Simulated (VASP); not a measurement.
# LiNbO3 (Cc) in VASP: single point with PBE

Aim: the single point of LiNbO3 with PBE.

Everything below comes from runs of VASP 6.6.1. Logs are shortened: lines on timing, memory, paths and dates and some standing lists are left out, and cuts for length are marked.

### Step 1. The cell of the first run

The typed cell holds 40 atoms: a = 5.550 Å, b = 11.101 Å, c = 11.101 Å, α = 55.75°, β = 55.75°, γ = 55.75°.

### Step 2. Single point, PBE

INCAR

```
  PREC = Accurate
  ENCUT = 750
  EDIFF = 1E-6
  ISMEAR = -1
  SIGMA = 0.01
  LREAL = Auto
  LASPH = True
  NELM = 120
  ALGO = Normal
  ISIF = 2
  LWAVE = False
  LCHARG = True
  GGA = PE
  LELF = True
  LVHAR = True
  NBANDS = 162
  GGA_COMPAT = False
```

KPOINTS

```
Automatic mesh
0
Gamma
  1 1 1
```

POSCAR

```
LiNbO3
1.0
    2.5949501400      1.4981951600      4.6722232500
   -5.1899002700      2.9963903200      9.3444465000
    0.0000000000     -5.9927806400      9.3444465000
Li Nb O
8 8 24
Direct
    0.7183944774      0.3591151939      0.3591773048
    0.2183944774      0.1091773048      0.1091151939
    0.7183944774      0.3591151939      0.8591773048
    0.2183944774      0.1091773048      0.6091151939
    0.7183944774      0.8591151939      0.3591773048
    0.2183944774      0.6091773048      0.1091151939
    0.7183944774      0.8591151939      0.8591773048
    0.2183944774      0.6091773048      0.6091151939
    0.9995007252      0.4999238467      0.4999463723
    0.4995007252      0.2499463723      0.2499238467
    0.9995007252      0.4999238467      0.9999463723
    0.4995007252      0.2499463723      0.7499238467
    0.9995007252      0.9999238467      0.4999463723
    0.4995007252      0.7499463723      0.2499238467
    0.9995007252      0.9999238467      0.9999463723
    0.4995007252      0.7499463723      0.7499238467
    0.2781273547      0.3212301472      0.4443343305
    0.6419951008      0.4446720787      0.1396066228
    0.8901673519      0.1394005408      0.3207785723
    0.3901673519      0.0707785723      0.3894005408
    0.7781273547      0.1943343305      0.0712301472
    0.1419951008      0.3896066228      0.1946720787
    0.2781273547      0.3212301472      0.9443343305
    0.6419951008      0.4446720787      0.6396066228
    0.8901673519      0.1394005408      0.8207785723
    0.3901673519      0.0707785723      0.8894005408
    0.7781273547      0.1943343305      0.5712301472
    0.1419951008      0.3896066228      0.6946720787
    0.2781273547      0.8212301472      0.4443343305
    0.6419951008      0.9446720787      0.1396066228
    0.8901673519      0.6394005408      0.3207785723
    0.3901673519      0.5707785723      0.3894005408
    0.7781273547      0.6943343305      0.0712301472
    0.1419951008      0.8896066228      0.1946720787
    0.2781273547      0.8212301472      0.9443343305
    0.6419951008      0.9446720787      0.6396066228
    0.8901673519      0.6394005408      0.8207785723
    0.3901673519      0.5707785723      0.8894005408
    0.7781273547      0.6943343305      0.5712301472
    0.1419951008      0.8896066228      0.6946720787
```

Potentials or basis: VASP PAW PBE potentials, release 64 (Li_sv, Nb_sv, O).

Started as:

```
cat potpaw_PBE.64/Li_sv/POTCAR potpaw_PBE.64/Nb_sv/POTCAR potpaw_PBE.64/O/POTCAR > POTCAR
mpirun -np 1 vasp_gam > vasp.out
```

OUTCAR:

```text
PREC = Accurate
   ENCUT = 750
   EDIFF = 1E-6
   ISMEAR = -1
   LREAL = Auto
   LASPH = True
   NELM = 120
   ISIF = 2
   GGA = PE

 ion  position               nearest neighbor table
   1  0.718  0.359  0.359-  32 2.08  22 2.08  27 2.08  18 2.26  19 2.27  17 2.27
   2  0.218  0.109  0.109-  19 2.08  30 2.08  23 2.08  34 2.26  26 2.27  21 2.27
   3  0.718  0.359  0.859-  38 2.08  28 2.08  21 2.08  24 2.26  25 2.27  23 2.27
   4  0.218  0.109  0.609-  25 2.08  36 2.08  17 2.08  40 2.26  20 2.27  27 2.27
   5  0.718  0.859  0.359-  20 2.08  34 2.08  39 2.08  30 2.26  31 2.27  29 2.27
   6  0.218  0.609  0.109-  31 2.08  18 2.08  35 2.08  22 2.26  38 2.27  33 2.27
[... 8 lines left out ...]
  15  1.000  1.000  1.000-  30 1.89  25 1.89  35 1.89  21 2.15  34 2.16  26 2.16
  16  0.500  0.750  0.750-  40 1.89  38 1.89  39 1.89  35 2.15  36 2.16  37 2.16
  17  0.278  0.321  0.444-   9 1.89   4 2.08  10 2.15   1 2.27
  18  0.642  0.445  0.140-  11 1.89   6 2.08  10 2.16   1 2.26
  19  0.890  0.139  0.321-  13 1.89   2 2.08  10 2.16   1 2.27
  20  0.390  0.071  0.389-  10 1.89   5 2.08  13 2.16   4 2.27
  21  0.778  0.194  0.071-  10 1.89   3 2.08  15 2.15   2 2.27
  22  0.142  0.390  0.195-  10 1.89   1 2.08  11 2.16   6 2.26
[... 16 lines left out ...]
  39  0.778  0.694  0.571-  16 1.89   5 2.08   9 2.15   8 2.27
  40  0.142  0.890  0.695-  16 1.89   7 2.08  13 2.16   4 2.26

  LATTYP: Found a base centered monoclinic cell.
 ALAT       =    15.1977748256
 B/A-ratio  =     0.6829815986
 C/A-ratio  =     0.3652177898
 COS(beta)  =    -0.0918250328

  Lattice vectors:

 A1 = (   7.7848504100,  -1.4981951600,  -4.6722232500)
 A2 = (   2.5949501400,   7.4909758000,  -4.6722232500)
 A3 = (   2.5949501400,   1.4981951600,   4.6722232500)

Analysis of symmetry for initial positions (statically):
=====================================================================
 Subroutine PRICEL returns following result:

  LATTYP: Found a trigonal (rhomboedric) cell.
 ALAT       =     5.5504977289
 COS(alpha) =     0.5628563531

  Lattice vectors:

 A1 = (   2.5949501400,   1.4981951600,   4.6722232500)
 A2 = (  -2.5949501350,   1.4981951600,   4.6722232500)
 A3 = (   0.0000000000,  -2.9963903200,   4.6722232500)

   4 primitive cells build up your supercell.

 Routine SETGRP: Setting up the symmetry group for a
 base centered monoclinic supercell.

 Subroutine GETGRP returns: Found  2 space group operations
 (whereof  1 operations were pure point group operations)
 out of a pool of  4 trial point group operations.

The static configuration has the point symmetry C_1 .
 The point group associated with its full space group is C_1h.

Analysis of symmetry for dynamics (positions and initial velocities):
=====================================================================
 Subroutine PRICEL returns following result:

  LATTYP: Found a trigonal (rhomboedric) cell.
 ALAT       =     5.5504977289
 COS(alpha) =     0.5628563531

  Lattice vectors:

 A1 = (   2.5949501400,   1.4981951600,   4.6722232500)
 A2 = (  -2.5949501350,   1.4981951600,   4.6722232500)
 A3 = (   0.0000000000,  -2.9963903200,   4.6722232500)

   4 primitive cells build up your supercell.

 Routine SETGRP: Setting up the symmetry group for a
 base centered monoclinic supercell.

 Subroutine GETGRP returns: Found  2 space group operations
 (whereof  1 operations were pure point group operations)
 out of a pool of  4 trial point group operations.

The dynamic configuration has the point symmetry C_1 .
 The point group associated with its full space group is C_1h.

 Subroutine INISYM returns: Found  2 space group operations
 (whereof  1 operations are pure point group operations),
 and found     4 'primitive' translations

----------------------------------------------------------------------------------------

                                     Primitive cell

  volume of cell :     108.9864

  direct lattice vectors                    reciprocal lattice vectors
     2.594950140  1.498195160  4.672223250     0.192681930  0.111244964  0.071343623
    -2.594950135  1.498195160  4.672223250    -0.192681930  0.111244964  0.071343623
     0.000000000 -2.996390320  4.672223250     0.000000000 -0.222489928  0.071343623

  length of vectors
     5.550497731  5.550497729  5.550497730     0.233648626  0.233648626  0.233648626

  position of ions in fractional coordinates (direct lattice)
     0.718394477  0.718230388  0.718354610
     0.218394477  0.218354610  0.218230388
     0.999500725  0.999847693  0.999892745
     0.499500725  0.499892745  0.499847693
     0.278127355  0.642460294  0.888668661
     0.641995101  0.889344157  0.279213246
     0.890167352  0.278801082  0.641557145
     0.390167352  0.141557145  0.778801082
     0.778127355  0.388668661  0.142460294
     0.141995101  0.779213246  0.389344157

  ion indices of the primitive-cell ions
   primitive index   ion index
                 1           1
                 2           4
                 3           9
                 4          10
                 5          17
                 6          18
                 7          19
                 8          32
                 9          27
                10          22

----------------------------------------------------------------------------------------

 KPOINTS: Automatic mesh

Automatic generation of k-mesh.
 Grid dimensions read from file:
 generate k-points for:    1    1    1

 Generating k-lattice:

  Cartesian coordinates                     Fractional coordinates (reciprocal lattice)
     0.192681930  0.111244964  0.071343623     1.000000000 -0.000000000 -0.000000000
    -0.096340965  0.055622482  0.035671811    -0.000000000  1.000000000  0.000000000
     0.000000000 -0.111244964  0.035671811     0.000000000  0.000000000  1.000000000

  Length of vectors
     0.233648626  0.116824313  0.116824313

  Shift w.r.t. Gamma in fractional coordinates (k-lattice)
     0.000000000  0.000000000  0.000000000

 Subroutine IBZKPT returns following result:
 ===========================================

 Found      1 irreducible k-points:

 Following reciprocal coordinates:
            Coordinates               Weight
  0.000000  0.000000  0.000000      1.000000
   k-points           NKPTS =      1   k-points in BZ     NKDIM =      1   number of bands    NBANDS=    162
   number of dos      NEDOS =    301   number of ions     NIONS =     40
   total plane-waves  NPLWV = 500000
   dimension x,y,z NGX =    50 NGY =  100 NGZ =  100
   dimension x,y,z NGXF=   100 NGYF=  200 NGZF=  200
   ions per type =               8   8  24
   NGX,Y,Z   is equivalent  to a cutoff of  14.98, 14.98, 14.98 a.u.
   NGXF,Y,Z  is equivalent  to a cutoff of  29.95, 29.95, 29.95 a.u.
 SYSTEM =  unknown system
   PREC   = accura    normal or accurate (medium, high low for compatibility)
   ISTART =      0    job   : 0-new  1-cont  2-samecut
   ICHARG =      2    charge: 1-file 2-atom 10-const
   ISPIN  =      1    spin polarized calculation?
   LNONCOLLINEAR =      F non collinear calculations
   LSORBIT =      F    spin-orbit coupling
   LASPH  =      T    aspherical Exc in radial PAW
   ENCUT  =  750.0 eV  55.12 Ry    7.42 a.u.  12.39 24.79 24.79*2*pi/ulx,y,z
   NELM   =    120;   NELMIN=  2; NELMDL= -5     # of ELM steps
   EDIFF  = 0.1E-05   stopping-criterion for ELM
   LREAL  =      T    real-space projection
   EDIFFG = 0.1E-04   stopping-criterion for IOM
   NSW    =      0    number of steps for IOM
   IBRION =     -1    ionic relax: 0-MD 1-quasi-New 2-CG
   NFREE  =      0    steps in history (QN), initial steepest desc. (CG)
   ISIF   =      2    stress and relaxation
   ISYM   =      2    0-nonsym 1-usesym 2-fastsym
   POTIM  = 0.5000    time-step for ionic-motion
   TEBEG  =    0.0;   TEEND  =   0.0 temperature during run
   PSTRESS=    0.0 pullay stress
   NELECT =     272.0000    total number of electrons
   NUPDOWN=      -1.0000    fix difference up-down
   EMIN   =  10.00;   EMAX   =-10.00  energy-range for DOS
   EFERMI =   0.00;   METHOD = LEGACY
   ISMEAR =    -1;   SIGMA  =   0.01  broadening in eV -4-tet -1-fermi 0-gaus
   EFERMI_NEDOS =   21; number of points for ismear=-14 and -15
   IALGO  =     38    algorithm
   IMIX   =      4    mixing-type and parameters
     AMIX     =   0.40;   BMIX     =  1.00
     AMIX_MAG =   1.60;   BMIX_MAG =  1.00
  volume/ion in A,a.u.               =      10.90        73.55
  Fermi-wavevector in a.u.,A,eV,Ry     =   1.398901  2.643540 26.625577  1.956925
  Thomas-Fermi vector in A             =   2.522014
   LORBIT       =      0    0 simple, 1 ext, 2 COOP (PROOUT), +10 PAW based schemes
   GGA     = PE    functional components
   LHFCALC =     F    Hartree Fock is set to
   AEXX    =    0.0000 exact exchange contribution
   IVDW    =     0    specifies the selected vdW correction
   LEPSILON=     F    determine dielectric tensor
   LRPA    =     F    only Hartree local field effects (RPA)
 non-spin polarized calculation
  energy-cutoff  :      750.00
  volume of cell :      435.95
 maximum number of plane-waves:     10168
 NGX is ok and might be reduce to    50

 number of electron     271.9999995 magnetization

 Free energy of the ion-electron system (eV)
  ---------------------------------------------------
  ext. energy  EPLUGINS =         0.00000000
  ---------------------------------------------------
  free energy    TOTEN  =      -318.07343404 eV

  energy without entropy =     -318.07343404  energy(sigma->0) =     -318.07343404

 E-fermi :   3.7155     XC(G=0): -10.6549

 val. band max:        3.3645277962   @ k =   0.0000   0.0000   0.0000
 cond. band min:       6.8585019907   @ k =   0.0000   0.0000   0.0000
 fundamental gap:      3.4939741945
 Fermi energy:         3.7155373885

 k-point     1 :       0.0000    0.0000    0.0000
  band No.  band energies     occupation
      1     -50.9474      2.00000
      2     -50.9430      2.00000
      3     -50.9408      2.00000
      4     -50.9408      2.00000
      5     -50.9408      2.00000
      6     -50.9408      2.00000
[... 140 lines left out ...]
    147       7.8830      0.00000
    148       7.9386      0.00000
 [bands above 148 left out]

------------------------ aborting loop because EDIFF is reached ----------------------------------------

  FORCE on cell =-STRESS in cart. coord.  units (eV):
  Direction    XX          YY          ZZ          XY          YZ          ZX
  --------------------------------------------------------------------------------------
  -------------------------------------------------------------------------------------
  Total       -0.6798760     -1.7989950      7.2987231      0.9691855      1.9006091      3.2919514
  in kB       -2.4986650     -6.6116265     26.8241045      3.5619291      6.9850763     12.0985066
  external PRESSURE =       5.9046043 kB  Pullay stress =       0.0000000 kB

 VOLUME and BASIS-vectors are now :
 -----------------------------------------------------------------------------
  energy-cutoff  :      750.00
  volume of cell :      435.95
      direct lattice vectors                 reciprocal lattice vectors
     2.594950140  1.498195160  4.672223250     0.192681930  0.111244964  0.071343623
    -5.189900270  2.996390320  9.344446500    -0.096340965  0.055622482  0.035671811
     0.000000000 -5.992780640  9.344446500     0.000000000 -0.111244964  0.035671811

 POSITION                                       TOTAL-FORCE (eV/Angst)
 -----------------------------------------------------------------------------------
      0.00043     -0.00013     10.06855        -0.004280      0.023499      0.015964
      0.00010      0.00043      3.06021         0.018210     -0.015456      0.015964
      0.00043     -2.99652     14.74077        -0.004280      0.023499      0.015964
      0.00010     -2.99596      7.73243         0.018210     -0.015456      0.015964
     -2.59452      1.49807     14.74077        -0.004280      0.023499      0.015964
     -2.59485      1.49863      7.73243         0.018210     -0.015456      0.015964
[... 32 lines left out ...]
     -1.58432     -0.17697     15.46158         0.012358     -0.029569      0.050534
     -4.24850     -1.28467     15.46764         0.283561     -0.124718      0.292072
 -----------------------------------------------------------------------------------
    total drift:                                0.002870      0.001657      0.029097

  FREE ENERGIE OF THE ION-ELECTRON SYSTEM (eV)
  ---------------------------------------------------
  free  energy   TOTEN  =      -318.0734340376 eV

  energy  without entropy=     -318.0734340376  energy(sigma->0) =     -318.07343404
```

Run time: 4.3 min. Hardware: 1 thread of Intel Xeon 8481C, shared host; peak memory 0.9 GiB.

Results:

- Free energy: -318.0734 eV
- Pressure: 0.6 GPa
- Largest force: 0.711 eV/Å
- Band gap on the k mesh: 3.49 eV

Forces on the atoms (eV/Å):
```
Li  -0.004  0.023  0.016
Li   0.018 -0.015  0.016
Li  -0.004  0.023  0.016
Li   0.018 -0.015  0.016
Li  -0.004  0.023  0.016
Li   0.018 -0.015  0.016
Li  -0.004  0.023  0.016
Li   0.018 -0.015  0.016
Nb  -0.355 -0.069 -0.612
Nb  -0.237 -0.272 -0.612
Nb  -0.355 -0.069 -0.612
Nb  -0.237 -0.272 -0.612
Nb  -0.355 -0.069 -0.612
Nb  -0.237 -0.272 -0.612
Nb  -0.355 -0.069 -0.612
Nb  -0.237 -0.272 -0.612
O   -0.019  0.025  0.051
O    0.034  0.308  0.292
O    0.095  0.144  0.254
O    0.172  0.011  0.254
O    0.012 -0.030  0.051
O    0.284 -0.125  0.292
O   -0.019  0.025  0.051
O    0.034  0.308  0.292
O    0.095  0.144  0.254
O    0.172  0.011  0.254
O    0.012 -0.030  0.051
O    0.284 -0.125  0.292
O   -0.019  0.025  0.051
O    0.034  0.308  0.292
O    0.095  0.144  0.254
O    0.172  0.011  0.254
O    0.012 -0.030  0.051
O    0.284 -0.125  0.292
O   -0.019  0.025  0.051
O    0.034  0.308  0.292
O    0.095  0.144  0.254
O    0.172  0.011  0.254
O    0.012 -0.030  0.051
O    0.284 -0.125  0.292
```

Stress tensor (GPa, compression positive):
```
-0.25  0.36  1.21
 0.36 -0.66  0.70
 1.21  0.70  2.68
```

Caveat: the k points lie up to 1.14 Å⁻¹ apart. A k mesh can miss the band edges.
